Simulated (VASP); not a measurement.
Runs of VASP 6.6.1 on P. The structure is that of space group P6_3/mmc (No. 194), or close to it. The cells are those of the table. This isn't the form of P at room conditions, which is orthorhombic.

```csv
task,cell,k mesh,cutoff (eV),gap on the mesh (eV),pressure (GPa)
single point,"a = 2.638, b = 2.638, c = 9.888 Å, angles 90.0, 90.0, 120.0°, 4 atoms",18 × 18 × 5,520,none,-0.4
single point,"a = 2.602, b = 2.602, c = 9.754 Å, angles 90.0, 90.0, 120.0°, 4 atoms",15 × 15 × 4,520,none,3.1
single point,"a = 2.739, b = 2.739, c = 10.268 Å, angles 90.0, 90.0, 120.0°, 4 atoms",15 × 15 × 4,520,none,-8.3
single point,"a = 2.672, b = 2.672, c = 10.018 Å, angles 90.0, 90.0, 120.0°, 4 atoms",15 × 15 × 4,520,none,-3.7
single point,"a = 2.565, b = 2.565, c = 9.617 Å, angles 90.0, 90.0, 120.0°, 4 atoms",15 × 15 × 4,520,none,7.7
single point,"a = 2.638, b = 2.638, c = 9.888 Å, angles 90.0, 90.0, 120.0°, 4 atoms",13 × 13 × 4,520,none,-0.4
single point,"a = 2.638, b = 2.638, c = 9.888 Å, angles 90.0, 90.0, 120.0°, 4 atoms",15 × 15 × 4,520,none,(a)
single point,"a = 2.706, b = 2.706, c = 10.145 Å, angles 90.0, 90.0, 120.0°, 4 atoms",15 × 15 × 4,520,none,(b)
single point,"a = 2.528, b = 2.528, c = 9.475 Å, angles 90.0, 90.0, 120.0°, 4 atoms",15 × 15 × 4,520,none,13.4
relaxation of cell and atoms,"relaxed from a = 2.782, b = 2.782, c = 9.086 Å, angles 90.0, 90.0, 120.0°, 4 atoms",13 × 13 × 4,600,-,0.0
```

Alike in all rows: level revPBE; potentials or basis VASP PAW PBE potentials, release 64 (P); no spin polarisation; smearing fermi-dirac 0.1 eV.

Problem. Fill in the values left out.

Solution. (a) -0.7; (b) -6.3.

Caveats: the PAW data sets were made with another functional, which shifts forces and pressure a little; the cell stands under pressure (at least some runs); the cell stands under tension (at least some runs); the highest band is partly filled, so the run has too few bands (at least some runs).

A gap of «none» marks levels without a gap at the run's occupations.

Wall time of the runs with 4 atoms in the input: revPBE single point (9 runs), 40 to 64 s each; revPBE cell relaxation, 7.4 min. They ran on one MPI rank of AMD EPYC 9R45 (Zen 5). Launch command: `mpirun -np 1 vasp_std > vasp.out`. The times give a sense of scale, and aren't a controlled comparison. The hosts were shared with other jobs, which can slow a run.
